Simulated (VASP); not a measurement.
# Sr8Ti8O23 (a cell with a defect) in VASP: single point with PBEsol

Aim: the single point of Sr8Ti8O23 (a cell with a defect) with PBEsol.

Everything below comes from runs of VASP 6.6.1. Logs are shortened: lines on timing, memory, paths and dates and some standing lists are left out, and cuts for length are marked.

### Step 1. The cell of the first run

The cell holds a defect, 39 atoms: a = 7.782 Å, b = 7.782 Å, c = 7.782 Å, α = 90.00°, β = 90.00°, γ = 90.00°.

### Step 2. Single point, PBEsol

Contents of INCAR:

```
PREC     = Accurate       # precision mode
ENCUT    = 520            # plane-wave cutoff, eV
EDIFF    = 1E-6           # SCF threshold, eV
ISMEAR   = 0              # smearing method
SIGMA    = 0.02           # smearing width, eV
LREAL    = Auto         
LASPH    = True           # aspherical terms in the spheres
NELM     = 80             # most SCF steps
ALGO     = Normal         # electronic algorithm
ISIF     = 2              # what is computed and relaxed
LWAVE    = False          # write WAVECAR
LCHARG   = False          # write CHGCAR
GGA      = PS             # functional
NELECT   = 312.0        
NBANDS   = 182            # bands
LUSENCCL = False
```

Contents of KPOINTS:

```
Automatic mesh
0
Gamma
  2 2 2
  0.5 0.5 0.5
```

Contents of POSCAR:

```
Sr8Ti8O23
1.0
    0.0000000000     -7.7822504618      0.0000000000
    0.0000000000      0.0000000000     -7.7822504618
    7.7822504618      0.0000000000      0.0000000000
Sr Ti O
8 8 23
Direct
   -0.0068744896     -0.0123443727      0.5068744599
   -0.0068744896      0.5123443430      0.5068744599
    0.5058171822     -0.0120478004      0.5056032338
    0.5058171822      0.5120478992      0.5056032338
   -0.0056032635     -0.0120478004     -0.0058172119
   -0.0056032635      0.5120478992     -0.0058172119
    0.5053013931     -0.0121948016     -0.0053014228
    0.5053013931      0.5121947719     -0.0053014228
    0.2597733149      0.2500000494      0.2402266554
    0.2510763448      0.7500000197      0.2489236256
    0.7313985881      0.2500000494      0.2598225295
    0.7532952105      0.7500000197      0.2499059892
    0.2401774409      0.2500000494      0.7686014514
    0.2500941096      0.7500000197      0.7467048290
    0.7482613196      0.2500000494      0.7517385914
    0.7497304319      0.7500000197      0.7502696076
    0.1011287164      0.2500000494      0.3988712539
    0.0064671524      0.7500000197      0.2453429133
    0.4983982486      0.2500000494      0.2815850005
    0.5105532159      0.7500000197      0.2467786162
   -0.0034470749      0.2500000494      0.7485309074
    0.0001777121      0.7500000197      0.7506029302
    0.4906155384      0.2500000494      0.7479300530
    0.4995698891      0.7500000197      0.7488246528
    0.2648276370      0.4999227433      0.2351723334
    0.2648276370      1.0000771677      0.2351723334
    0.7700933078      0.4935308904      0.2518817673
    0.7700933078      1.0064691491      0.2518817673
    0.2481182030      0.4935308904      0.7299066032
    0.2481182030      1.0064691491      0.7299066032
    0.7469823836      0.5007443565      0.7530176559
    0.7469823836      0.9992556829      0.7530176559
    0.2184150984      0.2500000494      0.0016018503
    0.2532213541      0.7500000197     -0.0105532455
    0.7520699865      0.2500000494      0.0093844320
    0.7511752582      0.7500000197      0.0004302097
    0.2546570571      0.7500000197      0.4935328179
    0.7514691321      0.2500000494      0.5034470452
    0.7493971093      0.7500000197      0.4998222582
```

Potentials or basis: VASP PAW PBE potentials, release 64 (Sr_sv, Ti_sv, O).

Command:

```sh
$ cat potpaw_PBE.64/Sr_sv/POTCAR potpaw_PBE.64/Ti_sv/POTCAR potpaw_PBE.64/O/POTCAR > POTCAR
$ mpirun -np 1 vasp_std > vasp.out
```

OUTCAR:

```text
PREC = Accurate
   ENCUT = 520
   EDIFF = 1E-6
   ISMEAR = 0
   LREAL = Auto
   LASPH = True
   NELM = 80
   ISIF = 2
   GGA = PS
   NELECT = 312.0

 ion  position               nearest neighbor table
   1  0.993  0.988  0.507-  17 2.36  30 2.64  28 2.64  39 2.65  22 2.65  32 2.71  18 2.75  37 2.75
                            38 2.78  21 2.78  26 2.99  16 3.26  12 3.30  14 3.30  15 3.38  10 3.39
   2  0.993  0.512  0.507-  17 2.36  29 2.64  27 2.64  39 2.65  22 2.65  31 2.71  18 2.75  37 2.75
                            38 2.78  21 2.78  25 2.99  16 3.26  12 3.30  14 3.30  15 3.38  10 3.39
   3  0.506  0.988  0.506-  24 2.65  39 2.65  30 2.66  19 2.68  32 2.69  37 2.69  20 2.74  23 2.78
                            38 2.80  26 2.82  28 2.85  16 3.26  11 3.30  14 3.30  12 3.33  10 3.37
   4  0.506  0.512  0.506-  24 2.65  39 2.65  29 2.66  19 2.68  31 2.69  37 2.69  20 2.74  23 2.78
                            38 2.80  25 2.82  27 2.85  16 3.26  11 3.30  14 3.30  12 3.33  10 3.37
   5  0.994  0.988  0.994-  36 2.65  22 2.65  28 2.66  33 2.68  32 2.69  18 2.69  34 2.74  35 2.78
                            21 2.80  26 2.82  30 2.85  16 3.26  13 3.30  12 3.30  14 3.33  10 3.37
   6  0.994  0.512  0.994-  36 2.65  22 2.65  27 2.66  33 2.68  31 2.69  18 2.69  34 2.74  35 2.78
                            21 2.80  25 2.82  29 2.85  16 3.26  13 3.30  12 3.30  14 3.33  10 3.37
   7  0.505  0.988  0.995-  26 2.65  32 2.66  36 2.66  24 2.66  34 2.70  20 2.70  23 2.80  35 2.80
                            28 2.88  30 2.88  33 3.03  19 3.03  16 3.27  14 3.33  12 3.33  10 3.35
   8  0.505  0.512  0.995-  25 2.65  31 2.66  36 2.66  24 2.66  34 2.70  20 2.70  23 2.80  35 2.80
                            27 2.88  29 2.88  33 3.03  19 3.03  16 3.27  14 3.33  12 3.33  10 3.35
   9  0.260  0.250  0.240-  17 1.75  33 1.88  19 1.88  25 1.95  26 1.95   8 3.39   7 3.39   4 3.48
                             3 3.48   6 3.48   5 3.48   2 3.57   1 3.57
  10  0.251  0.750  0.249-  37 1.90  18 1.90  26 1.95  25 1.95  34 2.02  20 2.02   7 3.35   8 3.35
                             4 3.37   6 3.37   3 3.37   5 3.37   1 3.39   2 3.39
  11  0.731  0.250  0.260-  19 1.82  38 1.90  27 1.92  28 1.92  35 1.96   4 3.30   3 3.30   8 3.39
                             7 3.39   2 3.47   1 3.47   6 3.55   5 3.55
  12  0.753  0.750  0.250-  20 1.89  36 1.94  39 1.95  18 1.97  27 2.00  28 2.00   1 3.30   2 3.30
                             6 3.30   5 3.30   7 3.33   8 3.33   4 3.33   3 3.33
  13  0.240  0.250  0.769-  33 1.82  21 1.90  29 1.92  30 1.92  23 1.96   6 3.30   5 3.30   8 3.39
                             7 3.39   2 3.47   1 3.47   4 3.55   3 3.55
  14  0.250  0.750  0.747-  34 1.89  24 1.94  22 1.95  37 1.97  29 2.00  30 2.00   1 3.30   2 3.30
                             4 3.30   3 3.30   7 3.33   8 3.33   6 3.33   5 3.33
  15  0.748  0.250  0.752-  38 1.93  21 1.93  31 1.95  32 1.95  23 2.01  35 2.01   8 3.36   7 3.36
                             3 3.37   4 3.37   5 3.37   6 3.37   2 3.38   1 3.38
  16  0.750  0.750  0.750-  32 1.94  31 1.94  24 1.95  36 1.95  22 1.95  39 1.95   1 3.26   2 3.26
                             6 3.26   5 3.26   4 3.26   3 3.26   7 3.27   8 3.27
  17  0.101  0.250  0.399-   9 1.75   2 2.36   1 2.36
  18  0.006  0.750  0.245-  10 1.90  12 1.97   6 2.69   5 2.69   1 2.75   2 2.75
  19  0.498  0.250  0.282-  11 1.82   9 1.88   3 2.68   4 2.68   8 3.03   7 3.03
  20  0.511  0.750  0.247-  12 1.89  10 2.02   7 2.70   8 2.70   4 2.74   3 2.74
  21  0.997  0.250  0.749-  13 1.90  15 1.93   2 2.78   1 2.78   5 2.80   6 2.80
  22  0.000  0.750  0.751-  14 1.95  16 1.95   1 2.65   2 2.65   6 2.65   5 2.65
  23  0.491  0.250  0.748-  13 1.96  15 2.01   3 2.78   4 2.78   8 2.80   7 2.80
[... 241 lines left out ...]
 NGX is ok and might be reduce to    60

 number of electron     312.0000045 magnetization

 Free energy of the ion-electron system (eV)
  ---------------------------------------------------
  ext. energy  EPLUGINS =         0.00000000
  ---------------------------------------------------
  free energy    TOTEN  =      -337.46798724 eV

  energy without entropy =     -337.46798724  energy(sigma->0) =     -337.46798724

 E-fermi :   3.8354     XC(G=0): -11.4040

 val. band max:        3.7126177482   @ k =   0.2500   0.2500   0.2500
 cond. band min:       6.3594519046   @ k =   0.2500   0.2500   0.2500
 fundamental gap:      2.6468341564
 Fermi energy:         3.8354391610

 k-point     1 :       0.2500    0.2500    0.2500
  band No.  band energies     occupation
      1     -52.2948      2.00000
      2     -52.2948      2.00000
      3     -52.2207      2.00000
      4     -52.2127      2.00000
      5     -52.2127      2.00000
      6     -52.1569      2.00000
[... 160 lines left out ...]
    167       7.5128      0.00000
    168       7.5323      0.00000

 k-point     2 :      -0.2500    0.2500    0.2500
  band No.  band energies     occupation
      1     -52.2948      2.00000
      2     -52.2948      2.00000
      3     -52.2207      2.00000
      4     -52.2127      2.00000
      5     -52.2127      2.00000
      6     -52.1569      2.00000
[... 160 lines left out ...]
    167       7.5108      0.00000
    168       7.5118      0.00000
 [bands above 168 left out]

------------------------ aborting loop because EDIFF is reached ----------------------------------------

  FORCE on cell =-STRESS in cart. coord.  units (eV):
  Direction    XX          YY          ZZ          XY          YZ          ZX
  --------------------------------------------------------------------------------------
  -------------------------------------------------------------------------------------
  Total      -10.4806146    -10.4806146    -12.2988281     -0.1159525      0.0000000      0.0000000
  in kB      -35.6272023    -35.6272023    -41.8079335     -0.3941623      0.0000000      0.0000000
  external PRESSURE =     -37.6874461 kB  Pullay stress =       0.0000000 kB

 VOLUME and BASIS-vectors are now :
 -----------------------------------------------------------------------------
  energy-cutoff  :      520.00
  volume of cell :      471.32
      direct lattice vectors                 reciprocal lattice vectors
     0.000000000 -7.782250462  0.000000000     0.000000000 -0.128497535  0.000000000
     0.000000000  0.000000000 -7.782250462     0.000000000  0.000000000 -0.128497535
     7.782250462  0.000000000  0.000000000     0.128497535  0.000000000  0.000000000

 POSITION                                       TOTAL-FORCE (eV/Angst)
 -----------------------------------------------------------------------------------
      3.94462     -7.72875     -7.68618         0.001441      0.001441      0.024409
      3.94462     -7.72875     -3.98719         0.001441      0.001441     -0.024409
      3.93473     -3.93640     -7.68849        -0.007081      0.012545     -0.015918
      3.93473     -3.93640     -3.98489        -0.007081      0.012545      0.015918
      7.73698     -7.73864     -7.68849         0.012545     -0.007081     -0.015918
      7.73698     -7.73864     -3.98489         0.012545     -0.007081      0.015918
[... 31 lines left out ...]
      3.91795     -5.84812     -1.94556         0.028002     -0.009069     -0.000000
      3.88974     -5.83200     -5.83669         0.008807     -0.006012      0.000000
 -----------------------------------------------------------------------------------
    total drift:                                0.035403      0.044116     -0.007504

  FREE ENERGIE OF THE ION-ELECTRON SYSTEM (eV)
  ---------------------------------------------------
  free  energy   TOTEN  =      -337.4679872387 eV

  energy  without entropy=     -337.4679872387  energy(sigma->0) =     -337.46798724
```

OSZICAR:

```text
N       E                     dE             d eps       ncg     rms          rms(c)
DAV:   1     0.433804073492E+04    0.43380E+04   -0.15655E+05   728   0.190E+03
DAV:   2     0.492886014557E+03   -0.38452E+04   -0.36676E+04   752   0.567E+02
DAV:   3    -0.340394419184E+03   -0.83328E+03   -0.81340E+03   896   0.237E+02
[... 11 lines left out ...]
DAV:  15    -0.337467984158E+03   -0.36690E-04   -0.60608E-04  1096   0.961E-02    0.357E-02
DAV:  16    -0.337467991810E+03   -0.76514E-05   -0.12843E-04  1064   0.377E-02    0.252E-02
DAV:  17    -0.337467986922E+03    0.48872E-05   -0.44835E-05  1048   0.286E-02    0.876E-03
DAV:  18    -0.337467988156E+03   -0.12333E-05   -0.11311E-05   936   0.101E-02    0.108E-02
DAV:  19    -0.337467987239E+03    0.91693E-06   -0.74699E-06   816   0.124E-02
   1 F= -.33746799E+03 E0= -.33746799E+03  d E =-.239562E-18
```

stdout:

```text
Offloading initialized ...    1 GPUs detected
 POSCAR found type information on POSCAR SrTiO
 POSCAR found :  3 types and      39 ions
 scaLAPACK will be used selectively (only on CPU)
 -----------------------------------------------------------------------------
|                                                                             |
|                                                                             |
|     You enforced a specific xc type in the INCAR file but a different       |
|     I HOPE YOU KNOW WHAT YOU ARE DOING!                                     |
|                                                                             |
 -----------------------------------------------------------------------------

 LDA part: xc-table for (Slater+PW92), standard interpolation
 POSCAR, INCAR and KPOINTS ok, starting setup
 FFT: planning ... GRIDC
 FFT: planning ... GRID_SOFT
 FFT: planning ... GRID
 WAVECAR not read
 entering main loop
 the old and the new charge density differ
 old charge density:   314.00000 new  312.00001
    0.789E+01
```

Run time: 2.1 min. Hardware: 1 × NVIDIA H100 80GB with 1 thread of AMD EPYC 7R13 (Zen 3), shared host; peak memory 1.5 GiB.

What came out:

| Item | Value |
| --- | --- |
| Free energy | -337.4680 eV |
| Largest force | 0.072 eV/Å |

Forces in eV/Å, atoms in the order of the input:
```
Sr   0.001  0.001  0.024
Sr   0.001  0.001 -0.024
Sr  -0.007  0.013 -0.016
Sr  -0.007  0.013  0.016
Sr   0.013 -0.007 -0.016
Sr   0.013 -0.007  0.016
Sr   0.013  0.013 -0.024
Sr   0.013  0.013  0.024
Ti  -0.026 -0.026  0.000
Ti   0.011  0.011  0.000
Ti  -0.016 -0.070  0.000
Ti   0.008 -0.004  0.000
Ti  -0.070 -0.016  0.000
Ti  -0.004  0.008  0.000
Ti   0.010  0.010  0.000
Ti   0.008  0.008  0.000
O    0.040  0.040  0.000
O    0.000  0.035  0.000
O   -0.018  0.050  0.000
O   -0.006  0.001  0.000
O   -0.009  0.028  0.000
O   -0.006  0.009  0.000
O   -0.012 -0.026  0.000
O   -0.005 -0.023  0.000
O    0.001  0.001  0.036
O    0.001  0.001 -0.036
O   -0.005  0.002 -0.024
O   -0.005  0.002  0.024
O    0.002 -0.005 -0.024
O    0.002 -0.005  0.024
O   -0.006 -0.006 -0.002
O   -0.006 -0.006  0.002
O    0.050 -0.018  0.000
O    0.001 -0.006  0.000
O   -0.026 -0.012  0.000
O   -0.023 -0.005  0.000
O    0.035  0.000  0.000
O    0.028 -0.009  0.000
O    0.009 -0.006  0.000
```

Caveat: the cell carries a net charge on a neutralising background, which shifts energy and pressure; the cell is charged against a uniform background, so pressure and absolute levels hang on convention; the PAW data sets were made with another functional, which shifts forces and pressure a little.
